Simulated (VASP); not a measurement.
A run of VASP 6.6.1 is set up as follows.

POSCAR

```
Ga2AsN
1.0
    3.4089598272      0.0000000000      0.0000000000
    0.0000000000      3.4089598272      0.0000000000
    0.0000000000      0.0000000000      4.7898193904
N Ga As
1 2 1
Direct
    0.0000000000      0.0000000000      0.0000000000
    0.0000000000      0.5000000000      0.8058286584
    0.5000000000      0.0000000000      0.1941713416
    0.5000000000      0.5000000000      0.5000000000
```

INCAR.step1

```
SYSTEM = Ga2AsN
PREC     = Accurate       ! precision mode
ENCUT    = 660            ! plane-wave cutoff, eV
ISMEAR   = -1             ! smearing method
SIGMA    = 0.02           ! smearing width, eV
LREAL    = .FALSE.        ! projectors in reciprocal space
LASPH    = .TRUE.         ! aspherical terms in the spheres
NELM     = 120            ! most SCF steps
NBANDS   = 26             ! bands
GGA      = PE             ! functional
ALGO     = Normal         ! electronic algorithm
EDIFF    = 1E-5           ! SCF threshold, eV
LWAVE    = .TRUE.         ! write WAVECAR
LCHARG   = .FALSE.        ! write CHGCAR
GGA_COMPAT= .FALSE.
```

Contents of INCAR.step2:

```
SYSTEM = Ga2AsN
PREC     = Accurate       ! precision mode
ENCUT    = 660            ! plane-wave cutoff, eV
EDIFF    = 1E-6           ! SCF threshold, eV
ISMEAR   = -1             ! smearing method
SIGMA    = 0.02           ! smearing width, eV
LREAL    = .FALSE.        ! projectors in reciprocal space
LASPH    = .TRUE.         ! aspherical terms in the spheres
NELM     = 120            ! most SCF steps
ALGO     = Normal         ! electronic algorithm
ISIF     = 2              ! what is computed and relaxed
LWAVE    = .FALSE.        ! write WAVECAR
LCHARG   = .TRUE.         ! write CHGCAR
METAGGA  = R2SCAN         ! meta-GGA
LMIXTAU  = .TRUE.       
LELF     = .TRUE.         ! ELF
LVHAR    = .TRUE.       
NBANDS   = 26             ! bands
ISTART   = 1            
GGA_COMPAT= .FALSE.
```

Contents of KPOINTS:

```
Automatic mesh
0
G
  8 8 6
  0 0 0
```

Potentials or basis: VASP PAW PBE potentials, release 64 (N, Ga_d, As).

The run is started by

```bash
$ cat potpaw_PBE.64/N/POTCAR potpaw_PBE.64/Ga_d/POTCAR potpaw_PBE.64/As/POTCAR > POTCAR
$ cp INCAR.step1 INCAR
$ mpirun -np 1 vasp_std > vasp.out
$ cp INCAR.step2 INCAR
$ mpirun -np 1 vasp_std > vasp.out
```

Q: Predict the largest force.

A: 0.035 eV/Å.

Q: Predict the pressure.

A: 27.3 GPa.

Q: Estimate the band gap on the k mesh.

A: Zero (bands 18 and 19 overlap by 0.01 eV).

Forces in eV/Å, atoms in the order of the input:
```
N    0.000  0.000  0.000
Ga   0.000  0.000  0.035
Ga   0.000  0.000 -0.035
As   0.000  0.000  0.000
```

Caveat: the cell differs from its parent crystal (strain -5.4%); the cell stands under pressure; semilocal functionals underestimate gaps, and a narrow one can read as zero; the PAW data sets were made with another functional, which shifts forces and pressure a little.

Cost: the r2SCAN single point behind this (4 atoms in its input) took 6.1 min of wall time on one MPI rank of Intel Xeon 8481C. The host was shared with other jobs.
